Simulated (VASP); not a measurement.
# Mo (Im-3m) in VASP: further runs

Mo is run at these levels: PBEsol; tasks: single point, relaxation of cell and atoms.

All numbers are computed with VASP 6.6.1; they aren't measurements. Logs are shortened: lines on timing, memory, paths and dates and some standing lists are left out, and cuts for length are marked.

### 1 The cell of the first run

It takes space group Im-3m (No. 229, cubic). The conventional cell has a = 3.063 Å, b = 3.063 Å, c = 3.063 Å, α = 90.00°, β = 90.00°, γ = 90.00°. Mo (site symmetry m-3m) has 14 Mo at 2.65 to 3.06 Å within 3.5 Å.

### 2 Single point, PBEsol

INCAR

```
SYSTEM = Mo
  PREC = Accurate
  ENCUT = 520
  EDIFF = 1E-7
  ISMEAR = 0
  SIGMA = 0.1
  LREAL = .FALSE.
  LASPH = .TRUE.
  NELM = 60
  ALGO = Normal
  ISIF = 2
  LWAVE = .FALSE.
  LCHARG = .TRUE.
  GGA = PS
  LELF = .TRUE.
  LVHAR = .TRUE.
  NBANDS = 13
```

KPOINTS

```
regular mesh
0
G
  8 8 8
  0 0 0
```

POSCAR

```
Mo
1.0
   -1.5316601409      1.5316601409      1.5316601409
    1.5316601409     -1.5316601409      1.5316601409
    1.5316601409      1.5316601409     -1.5316601409
Mo
1
Direct
    0.0000000000      0.0000000000      0.0000000000
```

Potentials or basis: VASP PAW PBE potentials, release 64 (Mo_sv).

Launch:

```sh
$ cat potpaw_PBE.64/Mo_sv/POTCAR > POTCAR
$ mpirun -np 1 vasp_std > vasp.out
```

OUTCAR:

```text
SYSTEM = Mo
   PREC = Accurate
   ENCUT = 520
   EDIFF = 1E-7
   ISMEAR = 0
   LREAL = .FALSE.
   LASPH = .TRUE.
   NELM = 60
   ISIF = 2
   GGA = PS

 ion  position               nearest neighbor table
   1  0.000  0.000  0.000-

  LATTYP: Found a body centered cubic cell.
 ALAT       =     3.0633202818

  Lattice vectors:

 A1 = (  -1.5316601409,   1.5316601409,   1.5316601409)
 A2 = (   1.5316601409,  -1.5316601409,   1.5316601409)
 A3 = (   1.5316601409,   1.5316601409,  -1.5316601409)

Analysis of symmetry for initial positions (statically):
=====================================================================
 Subroutine PRICEL returns:
 Original cell was already a primitive cell.

 Routine SETGRP: Setting up the symmetry group for a
 body centered cubic supercell.

 Subroutine GETGRP returns: Found 48 space group operations
[... 9 lines left out ...]

 Routine SETGRP: Setting up the symmetry group for a
 body centered cubic supercell.

 Subroutine GETGRP returns: Found 48 space group operations
[... 11 lines left out ...]
                                     Primitive cell

  volume of cell :      14.3730

  direct lattice vectors                    reciprocal lattice vectors
    -1.531660141  1.531660141  1.531660141     0.000000000  0.326443175  0.326443175
     1.531660141 -1.531660141  1.531660141     0.326443175  0.000000000  0.326443175
     1.531660141  1.531660141 -1.531660141     0.326443175  0.326443175  0.000000000

  length of vectors
     2.652913184  2.652913184  2.652913184     0.461660366  0.461660366  0.461660366

  position of ions in fractional coordinates (direct lattice)
     0.000000000  0.000000000  0.000000000

  ion indices of the primitive-cell ions
   primitive index   ion index
                 1           1

----------------------------------------------------------------------------------------

 KPOINTS: regular mesh

Automatic generation of k-mesh.
 Grid dimensions read from file:
 generate k-points for:    8    8    8

 Generating k-lattice:

  Cartesian coordinates                     Fractional coordinates (reciprocal lattice)
     0.000000000  0.040805397  0.040805397     0.125000000  0.000000000  0.000000000
     0.040805397  0.000000000  0.040805397     0.000000000  0.125000000  0.000000000
     0.040805397  0.040805397  0.000000000     0.000000000  0.000000000  0.125000000

  Length of vectors
     0.057707546  0.057707546  0.057707546
[... 52 lines left out ...]
   ENCUT  =  520.0 eV  38.22 Ry    6.18 a.u.   4.93  4.93  4.93*2*pi/ulx,y,z
   NELM   =     60;   NELMIN=  2; NELMDL= -5     # of ELM steps
   EDIFF  = 0.1E-06   stopping-criterion for ELM
   LREAL  =      F    real-space projection
   EDIFFG = 0.1E-05   stopping-criterion for IOM
   NSW    =      0    number of steps for IOM
   IBRION =     -1    ionic relax: 0-MD 1-quasi-New 2-CG
   NFREE  =      0    steps in history (QN), initial steepest desc. (CG)
   ISIF   =      2    stress and relaxation
   ISYM   =      2    0-nonsym 1-usesym 2-fastsym
   POTIM  = 0.5000    time-step for ionic-motion
   TEBEG  =    0.0;   TEEND  =   0.0 temperature during run
   PSTRESS=    0.0 pullay stress
   NELECT =      14.0000    total number of electrons
   NUPDOWN=      -1.0000    fix difference up-down
   EMIN   =  10.00;   EMAX   =-10.00  energy-range for DOS
   EFERMI =   0.00;   METHOD = LEGACY
   ISMEAR =     0;   SIGMA  =   0.10  broadening in eV -4-tet -1-fermi 0-gaus
   EFERMI_NEDOS =   21; number of points for ismear=-14 and -15
   IALGO  =     38    algorithm
   IMIX   =      4    mixing-type and parameters
     AMIX     =   0.40;   BMIX     =  1.00
     AMIX_MAG =   1.60;   BMIX_MAG =  1.00
  volume/ion in A,a.u.               =      14.37        96.99
  Fermi-wavevector in a.u.,A,eV,Ry     =   1.622813  3.066672 35.831235  2.633522
  Thomas-Fermi vector in A             =   2.716365
   LORBIT       =      0    0 simple, 1 ext, 2 COOP (PROOUT), +10 PAW based schemes
   GGA     = PS    functional components
   LHFCALC =     F    Hartree Fock is set to
   AEXX    =    0.0000 exact exchange contribution
   IVDW    =     0    specifies the selected vdW correction
   LEPSILON=     F    determine dielectric tensor
   LRPA    =     F    only Hartree local field effects (RPA)
 non-spin polarized calculation
 Gauss-broadening in eV      SIGMA  =   0.10
  energy-cutoff  :      520.00
  volume of cell :       14.37
 maximum number of plane-waves:       402
   NGX =  9   NGY =  9   NGZ =  9

 number of electron      13.9999999 magnetization

 Free energy of the ion-electron system (eV)
  ---------------------------------------------------
  ext. energy  EPLUGINS =         0.00000000
  ---------------------------------------------------
  free energy    TOTEN  =       -11.69159950 eV

  energy without entropy =      -11.68544718  energy(sigma->0) =      -11.68852334

 E-fermi :  13.7736     XC(G=0): -14.0076

 val. band max:       13.7294223492   @ k =   0.3750   0.1250   0.0000
 cond. band min:      13.8261301267   @ k =  -0.1250   0.1250   0.1250
 fundamental gap:      0.0967077775
 Fermi energy:        13.7735740446

 k-point     1 :       0.0000    0.0000    0.0000
  band No.  band energies     occupation
      1     -47.3507      2.00000
      2     -20.4144      2.00000
      3     -20.4144      2.00000
      4     -20.4144      2.00000
      5       6.3217      2.00000
      6      12.3263      2.00000
      7      12.3263      2.00000
      8      12.3263      2.00000
      9      15.6668      0.00000
     10      15.6668      0.00000
     11      28.7776      0.00000
     12      28.7776      0.00000
     13      28.7776      0.00000
[... 354 lines left out ...]
  band No.  band energies     occupation
      1     -46.8975      2.00000
      2     -21.7733      2.00000
      3     -21.2466      2.00000
      4     -21.0862      2.00000
      5       9.4308      2.00000
      6      10.1481      2.00000
      7      13.1506      2.00000
      8      14.0827      0.00001
      9      17.1102      0.00000
     10      19.4852      0.00000
     11      28.7592      0.00000
     12      30.9666      0.00000
     13      31.8012      0.00000

 [... further k-points ...]
[... 5 lines left out ...]
  --------------------------------------------------------------------------------------
  -------------------------------------------------------------------------------------
  Total        1.9180985      1.9180985      1.9180985     -0.0000000      0.0000000      0.0000000
  in kB      213.8130817    213.8130817    213.8130817     -0.0000000      0.0000000      0.0000000
  external PRESSURE =     213.8130817 kB  Pullay stress =       0.0000000 kB

 VOLUME and BASIS-vectors are now :
 -----------------------------------------------------------------------------
  energy-cutoff  :      520.00
  volume of cell :       14.37
      direct lattice vectors                 reciprocal lattice vectors
    -1.531660141  1.531660141  1.531660141     0.000000000  0.326443175  0.326443175
     1.531660141 -1.531660141  1.531660141     0.326443175  0.000000000  0.326443175
     1.531660141  1.531660141 -1.531660141     0.326443175  0.326443175  0.000000000

 POSITION                                       TOTAL-FORCE (eV/Angst)
 -----------------------------------------------------------------------------------
      0.00000      0.00000      0.00000         0.000000      0.000000      0.000000
 -----------------------------------------------------------------------------------
    total drift:                                0.000000     -0.000000      0.000000

  FREE ENERGIE OF THE ION-ELECTRON SYSTEM (eV)
  ---------------------------------------------------
  free  energy   TOTEN  =       -11.6915994969 eV

  energy  without entropy=      -11.6854471802  energy(sigma->0) =      -11.68852334
```

OSZICAR:

```text
N       E                     dE             d eps       ncg     rms          rms(c)
DAV:   1     0.898257287187E+02    0.89826E+02   -0.79784E+03   759   0.111E+03
DAV:   2    -0.113381663749E+02   -0.10116E+03   -0.97103E+02   829   0.313E+02
DAV:   3    -0.123781302591E+02   -0.10400E+01   -0.10384E+01   869   0.323E+01
DAV:   4    -0.123806640476E+02   -0.25338E-02   -0.25337E-02   814   0.184E+00
DAV:   5    -0.123806792718E+02   -0.15224E-04   -0.15223E-04   859   0.128E-01    0.192E+01
DAV:   6    -0.117877865046E+02    0.59289E+00   -0.67053E-01   774   0.103E+01    0.592E+00
DAV:   7    -0.116967588455E+02    0.91028E-01   -0.14654E-01   829   0.456E+00    0.797E-01
DAV:   8    -0.116915811858E+02    0.51777E-02   -0.39544E-03   779   0.812E-01    0.149E-01
DAV:   9    -0.116915931819E+02   -0.11996E-04   -0.66598E-05   859   0.975E-02    0.782E-02
DAV:  10    -0.116915993011E+02   -0.61192E-05   -0.84188E-06   769   0.346E-02    0.425E-03
DAV:  11    -0.116915995890E+02   -0.28788E-06   -0.62713E-08   567   0.287E-03    0.699E-04
DAV:  12    -0.116915994969E+02    0.92117E-07   -0.52200E-09   402   0.930E-04
   1 F= -.11691599E+02 E0= -.11688523E+02  d E =-.615232E-02
```

stdout:

```text
POSCAR found type information on POSCAR Mo
 POSCAR found :  1 types and       1 ions
 scaLAPACK will be used
 -----------------------------------------------------------------------------
|                                                                             |
|                                                                             |
|     You enforced a specific xc type in the INCAR file but a different       |
|     I HOPE YOU KNOW WHAT YOU ARE DOING!                                     |
|                                                                             |
 -----------------------------------------------------------------------------

 LDA part: xc-table for (Slater+PW92), standard interpolation
 POSCAR, INCAR and KPOINTS ok, starting setup
 FFT: planning ... GRIDC
 FFT: planning ... GRID_SOFT
 FFT: planning ... GRID
 WAVECAR not read
 entering main loop
```

Run time: 4.6 s. Hardware: 1 thread of AMD EPYC 7R13 (Zen 3), shared host; peak memory 0.09 GiB.

What came out:

```
Free energy            : -11.6916 eV
Pressure               : 21.4 GPa
Band gap on the k mesh : zero (band 7 reaches 18.38 eV, above the bottom of band 8 at 12.33 eV)
```

Caveat: the k points lie up to 0.36 Å⁻¹ apart; the PAW data sets were made with another functional, which shifts forces and pressure a little.

### 3 Single point, PBEsol

This run uses another cell than the first one, of 15.30 Å³/atom, 1.064 times its volume.

INCAR

```
  PREC = Accurate
  ENCUT = 520
  EDIFF = 1E-6
  ISMEAR = 0
  SIGMA = 0.1
  LREAL = False
  LASPH = True
  NELM = 100
  ALGO = Normal
  ISIF = 2
  LWAVE = False
  LCHARG = True
  GGA = PS
  LELF = True
  LVHAR = True
  NBANDS = 13
```

KPOINTS

```
Automatic mesh
0
Gamma
  10 10 10
```

POSCAR

```
Mo
1.0
   -1.5637700161      1.5637700161      1.5637700161
    1.5637700161     -1.5637700161      1.5637700161
    1.5637700161      1.5637700161     -1.5637700161
Mo
1
Direct
    0.0000000000      0.0000000000      0.0000000000
```

Potentials or basis: VASP PAW PBE potentials, release 64 (Mo_sv).

Launch:

```sh
$ cat potpaw_PBE.64/Mo_sv/POTCAR > POTCAR
$ mpirun -np 1 vasp_std > vasp.out
```

It took 5.9 s on 1 thread of AMD EPYC 7R13 (Zen 3), shared host; peak memory 0.09 GiB.

Results (log left out):

| Property | Result |
| --- | --- |
| Free energy | -11.7652 eV |
| Pressure | 0.5 GPa |
| Band gap on the k mesh | zero (band 7 reaches 16.97 eV, above the bottom of band 8 at 11.42 eV) |

Levels at points of the mesh, in eV from the Fermi level:
| k point | band 4 | band 5 | band 6 | band 7 | band 8 | band 9 | band 10 | band 11 |
| --- | --- | --- | --- | --- | --- | --- | --- | --- |
| (0.00, 0.00, 0.00) | -34.53 | -7.48 | -1.52 | -1.52 | -1.52 | 1.58 | 1.58 | 14.72 |
| (0.50, 0.00, 0.00) | -34.54 | -5.60 | -3.63 | 1.57 | 1.63 | 2.28 | 4.83 | 11.85 |
| (0.50, 0.50, 0.50) | -35.57 | -5.75 | -5.75 | 4.03 | 4.03 | 4.03 | 9.07 | 9.07 |

Caveat: the PAW data sets were made with another functional, which shifts forces and pressure a little.

### 4 Relaxation of cell and atoms, PBEsol

INCAR

```
PREC = Accurate
ENCUT = 600
EDIFF = 1E-6
ISMEAR = 0
SIGMA = 0.1
LREAL = False
LASPH = True
NELM = 100
ALGO = Normal
ISIF = 3
LWAVE = False
LCHARG = False
GGA = PS
IBRION = 2
NSW = 80
EDIFFG = -0.05
```

KPOINTS

```
regular mesh
0
Gamma
  10 10 10
```

POSCAR

```
Mo
1.0
   -1.5316601409      1.5316601409      1.5316601409
    1.5316601409     -1.5316601409      1.5316601409
    1.5316601409      1.5316601409     -1.5316601409
Mo
1
Direct
    0.0000000000      0.0000000000      0.0000000000
```

Launch:

```sh
$ cat potpaw_PBE.64/Mo_sv/POTCAR > POTCAR
$ mpirun -np 1 vasp_std > vasp.out
```

It took 18 s on 1 thread of Intel Xeon Platinum 8259CL at 2.50GHz (Skylake/Cascade Lake), shared host; peak memory 0.15 GiB.

It converged, with:

| Quantity | Value |
| --- | --- |
| Free energy | -11.7642 eV |
| Relaxed volume | 15.33 Å³/atom |
| Relaxed cell | a = 2.710 Å, b = 2.710 Å, c = 2.710 Å, α = 109.47°, β = 109.47°, γ = 109.47° |
| Space group after relaxing (to 0.05 Å) | Im-3m (No. 229) |
| Energy gained by relaxing | 56.5 meV/atom |
| Ionic steps | 4 |
| Pressure after relaxing | -0.1 GPa |
| Band gap on the k mesh | zero (band 7 reaches 16.93 eV, above the bottom of band 8 at 11.39 eV) |

Step by step:
```
step  energy change (eV)  largest force (eV/Å)  pressure (GPa)  volume (Å³)
   1              0.0000                0.0000           20.23        14.37
   2              0.3477                0.0000          -34.66        18.49
   3             -0.0562                0.0000           -1.43        15.40
   4             -0.0565                0.0000           -0.13        15.33
```

Final structure:
```cif
data_structure
_symmetry_space_group_name_H-M 'P 1'
_symmetry_Int_Tables_number 1
_cell_length_a 2.7103
_cell_length_b 2.7103
_cell_length_c 2.7103
_cell_angle_alpha 109.471
_cell_angle_beta 109.471
_cell_angle_gamma 109.471
_cell_volume 15.33
loop_
_atom_site_label
_atom_site_type_symbol
_atom_site_fract_x
_atom_site_fract_y
_atom_site_fract_z
_atom_site_occupancy
Mo1 Mo 0.00000 0.00000 0.00000 1
```

Levels at points of the mesh, in eV from the Fermi level:
```
           k point  band 3  band 4  band 5  band 6  band 7  band 8  band 9  band 10  band 11
(0.00, 0.00, 0.00)  -34.53  -34.53   -7.47   -1.51   -1.51   -1.51    1.58     1.58    14.72
(0.50, 0.00, 0.00)  -35.01  -34.55   -5.59   -3.62    1.56    1.63    2.27     4.82    11.84
(0.50, 0.50, 0.50)  -35.56  -35.56   -5.74   -5.74    4.02    4.02    4.02     9.06     9.06
```

Caveat: the PAW data sets were made with another functional, which shifts forces and pressure a little.

(Continued in part 2 of 2.)
